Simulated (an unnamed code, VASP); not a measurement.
## One calculation of ZrB, two programs

```xyz
2
Lattice="0.0000 2.3250 2.3250 2.3250 0.0000 2.3250 2.3250 2.3250 0.0000" Properties=species:S:1:pos:R:3 pbc="T T T"
Zr    0.0000    0.0000    0.0000
B     2.3250    2.3250    2.3250
```

Alike in both runs: task relaxation of cell and atoms; functional PBE; k mesh 6 × 6 × 6; occupations gaussian, width 0.1 eV; no spin polarisation.

|  | VASP | unnamed code |
| --- | --- | --- |
| version | VASP 6.6.1 | unnamed code |
| potentials or method | VASP PAW PBE potentials, release 64 (Zr_sv, B), cutoff 500 eV | scalar-relativistic, plane waves, PAW |
| valence electrons in the cell | 15 | 15 |

VASP gave:

```
gap on the k mesh at the Fermi level, each at its own relaxed structure (eV) : none
relaxed volume (Å³/atom)                                                     : 14.78
relaxed cell length with the largest relative difference (Å)                 : 3.471
```

What did the unnamed code give for the same quantities?

gap on the k mesh at the Fermi level, each at its own relaxed structure (eV): none; relaxed volume (Å³/atom): 14.73; relaxed cell length with the largest relative difference (Å): 3.467.

A gap of «none» marks a metal or a gap that the smearing closes.

The k mesh is coarse, so the values compare programs but aren't converged. Noted on VASP's run: the volume moved by over 15 %.

Run times:

|  | VASP | unnamed code |
| --- | --- | --- |
| wall time | not given | 10 s |
| run on | 1 core | 1 thread |
| processor | Intel Xeon Platinum 8559C (Emerald Rapids) | not recorded |
| launch command | `mpirun -np 1 vasp_std > vasp.out` | `dft run input.yaml --threads 1 --pin off --max-ram 2560MiB --backend cpu --events-out ev --progress --plain --runs-dir out` |

Each run was timed once on a host shared with other jobs, which can slow it. The unnamed code's time covers its whole relaxation, of 5 steps. The unnamed code was a development build.
